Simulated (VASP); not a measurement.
The system is InGa3As2.

```
CELL_PARAMETERS angstrom
4.67184 0.00000 0.00000
0.00000 4.67184 0.00000
0.00000 0.00000 6.88746
ATOMIC_POSITIONS crystal
In 0.50000 0.50000 0.00000
Ga 0.00000 0.50000 0.50000
Ga 0.50000 0.00000 0.50000
Ga 0.00000 0.00000 0.50000
As 0.50000 0.50000 0.27514
As 0.50000 0.50000 0.72486
```

The cell was generated, and may not be a known phase.

| Item | Value |
| --- | --- |
| Program | VASP 6.6.1 |
| Task | relaxation of cell and atoms |
| Functional | PBE |
| Potentials or basis | VASP PAW PBE potentials, release 64 (In_d, Ga_d, As_d) |
| Cutoff | 510 eV |
| k mesh | 4 × 4 × 4 |
| Occupations | gaussian, width 0.1 eV |
| Spin | no spin polarisation |

At the start: pressure 35.9 GPa; volume 25.05 Å³/atom.

Q: Where does the relaxation end?

A: Over 12 steps the energy falls by 1501.1 meV/atom and the volume is 35.67 Å³/atom (+42.4 %); space group P4/mmm (No. 123, to 0.1 Å) before and after.

The path:
| step | energy change (eV) | largest force (eV/Å) | pressure (GPa) | volume (Å³) |
| --- | --- | --- | --- | --- |
| 1 | 0.0000 | 19.8541 | 35.93 | 150.33 |
| 2 | -5.1979 | 10.9914 | 1.53 | 287.83 |
| 3 | -7.1294 | 5.1775 | 2.06 | 263.82 |
| 4 | -7.5009 | 3.7974 | 2.25 | 255.44 |
| 5 | -7.9249 | 2.1221 | 2.57 | 239.10 |
| 6 | -8.3755 | 0.6957 | 5.13 | 193.00 |
| 7 | -8.9359 | 0.0376 | -0.67 | 221.34 |
| 8 | -8.9360 | 0.0462 | -0.62 | 220.94 |
| 9 | -8.9823 | 0.2301 | -0.30 | 217.70 |
| 10 | -8.9930 | 0.4061 | -0.02 | 215.54 |
| 11 | -9.0041 | 0.1590 | -0.07 | 214.65 |
| 12 | -9.0064 | 0.0039 | -0.09 | 214.02 |

Final structure:
```
In Ga As
1.0
     5.11959    0.00000    0.00000
     0.00000    5.11959    0.00000
     0.00000    0.00000    8.16561
In Ga As
1 3 2
Direct
  0.50000 0.50000 0.00000
  0.00000 0.50000 0.50000
  0.50000 0.00000 0.50000
  0.00000 0.00000 0.50000
  0.50000 0.50000 0.34726
  0.50000 0.50000 0.65274
```

Caveat: the volume moved by over 15 % at a fixed basis, so the end points are rough.

Cost: the PBE cell relaxation behind this (6 atoms in its input) took 20 min of wall time on one MPI rank of Intel Xeon Platinum 8375C (Ice Lake). The command was `mpirun -np 1 vasp_std > vasp.out`. The host was shared with other jobs.
